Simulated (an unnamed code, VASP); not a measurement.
**Cu: VASP beside the unnamed code**

Contents of POSCAR:

```
Cu
1.0
   -1.4427933200      1.4427933200      1.3760814500
    1.4427933200     -1.4427933200      1.3760814500
    1.4427933200      1.4427933200     -1.3760814500
Cu
1
Direct
    0.0000000000      0.0000000000      0.0000000000
```

File INCAR.step1:

```
PREC     = Accurate       # precision mode
ENCUT    = 520            # plane-wave cutoff, eV
ISMEAR   = -5             # smearing method
SIGMA    = 0.1            # smearing width, eV
LREAL    = F              # projectors in reciprocal space
LASPH    = T              # aspherical terms in the spheres
NELM     = 100            # most SCF steps
NBANDS   = 12             # bands
GGA      = PE             # functional
ALGO     = Normal         # electronic algorithm
EDIFF    = 1E-4           # SCF threshold, eV
LWAVE    = T              # write WAVECAR
LCHARG   = F              # write CHGCAR
```

File INCAR.step2:

```
PREC     = Accurate       # precision mode
ENCUT    = 520            # plane-wave cutoff, eV
EDIFF    = 1E-6           # SCF threshold, eV
ISMEAR   = -5             # smearing method
SIGMA    = 0.1            # smearing width, eV
LREAL    = F              # projectors in reciprocal space
LASPH    = T              # aspherical terms in the spheres
NELM     = 100            # most SCF steps
ALGO     = Normal         # electronic algorithm
ISIF     = 2              # what is computed and relaxed
LWAVE    = F              # write WAVECAR
LCHARG   = T              # write CHGCAR
METAGGA  = R2SCAN         # meta-GGA
LMIXTAU  = T            
LELF     = T              # ELF
LVHAR    = T            
NBANDS   = 12             # bands
ISTART   = 1
```

Contents of KPOINTS:

```
regular mesh
0
Gamma
  20 20 20
```

Input for the unnamed code:

```yaml
crystal:
  lattice:
    - [-1.44279332, 1.44279332, 1.37608145]
    - [1.44279332, -1.44279332, 1.37608145]
    - [1.44279332, 1.44279332, -1.37608145]
  atoms:
    - { symbol: Cu, position: [0.0, 0.0, 0.0] }
basis:
  ecutwfc: 500
kpoints:
  mp_grid: { grid: [20, 20, 20] }
hamiltonian:
  xc: r2scan
scf:
  occupations: { method: tetrahedron }
output:
  forces: true
  stress: true
  eigenvalues: true
```

Alike in both runs: task single point; functional r2SCAN; k mesh 20 × 20 × 20; occupations tetrahedron; no spin polarisation.

|  | VASP | unnamed code |
| --- | --- | --- |
| version | VASP 6.6.1 | unnamed code |
| potentials or method | VASP PAW PBE potentials, release 64 (Cu) | scalar-relativistic, plane waves, PAW |
| plane-wave cutoff (eV) | 520 | 500 |
| valence electrons in the cell | 11 | 19 |

```tsv
	VASP	unnamed code	unnamed code less VASP
gap on the k mesh at the Fermi level (eV)	none	none	-
pressure (GPa)	0.9	0.3	-0.67
```

VASP's potentials were made for PBE, not for r2SCAN. A gap of «none» marks a metal or a gap that the smearing closes. With one functional, cell and mesh, what is left measures potentials, basis and numerics. VASP's potentials hold 11 valence electrons a cell and the unnamed code's 19, so a difference there can come from the potentials and not from the codes. The unnamed code's warnings: band table not solved further, tetrahedron derivatives may miss energy slope.

Time and hardware:

|  | VASP | unnamed code |
| --- | --- | --- |
| wall time | not given | 4.2 s |
| run on | 1 core | 1 thread |
| processor | Intel Xeon Platinum 8488C (Sapphire Rapids) | AMD EPYC 9R45 (Zen 5) |
| launch command | `mpirun -np 1 vasp_std > vasp.out` | `dft run input.yaml --threads 1 --pin off --max-ram 2560MiB --backend cpu --events-out ev --progress --plain --runs-dir out` |

Each time is that of a single run on a shared host, so it is rough. A time includes anything else that the run computed. The unnamed code was a development build. These times show the scale of the cost.
